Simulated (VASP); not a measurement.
A run of VASP 6.6.1 is set up as follows.

The input INCAR:

```
PREC = Accurate
ENCUT = 520
EDIFF = 1E-6
ISMEAR = 0
SIGMA = 0.1
LREAL = F
LASPH = T
NELM = 80
ALGO = Normal
ISIF = 2
LWAVE = F
LCHARG = F
GGA = PE
ISYM = 0
NBANDS = 81
```

The input KPOINTS:

```
regular mesh
0
Gamma
  4 4 3
```

The input POSCAR:

```
SiMo3
1.0
    5.2614702744     -0.2026606636      0.4108224964
   -0.2159655451      5.2231858198      0.2845927731
    0.4046153332      0.2785904761      6.6581917989
Si Mo
3 9
Direct
    0.9567659757      0.8863025609      0.6330077243
    0.7741326641      0.3150962696      0.8363674277
    0.3654547301      0.6006922946      0.7346903517
    0.5351994667      0.1174229118      0.5693739987
    0.0334649722      0.5896089573      0.0581068094
    0.1073665266      0.3685303892      0.4967018651
    0.1956888305      0.0840036659      0.8999968998
    0.6974194382      0.6118206121      0.4112570791
    0.8654442452      0.1007159799      0.2346882459
    0.2856274765      0.8526914029      0.3209057081
    0.4452621954      0.3487381839      0.1484594158
    0.6235157572      0.8328987848      0.9726703495
```

Potentials or basis: VASP PAW PBE potentials, release 64 (Si, Mo_sv).

Command:

```bash
$ cat potpaw_PBE.64/Si/POTCAR potpaw_PBE.64/Mo_sv/POTCAR > POTCAR
$ mpirun -np 1 vasp_std > vasp.out
```

**Question.** Estimate the pressure.

**Answer.** 0.4 GPa.

**Question.** Predict the largest force.

**Answer.** 0.050 eV/Å.

Stress tensor (GPa, compression positive):
```
 0.41  0.13  0.03
 0.13  0.46 -0.16
 0.03 -0.16  0.40
```

Timing: the PBE single point behind this (12 atoms in its input) needed 5.2 min on one MPI rank of AMD EPYC 9R45 (Zen 5). The host was shared with other jobs, which can slow a run.
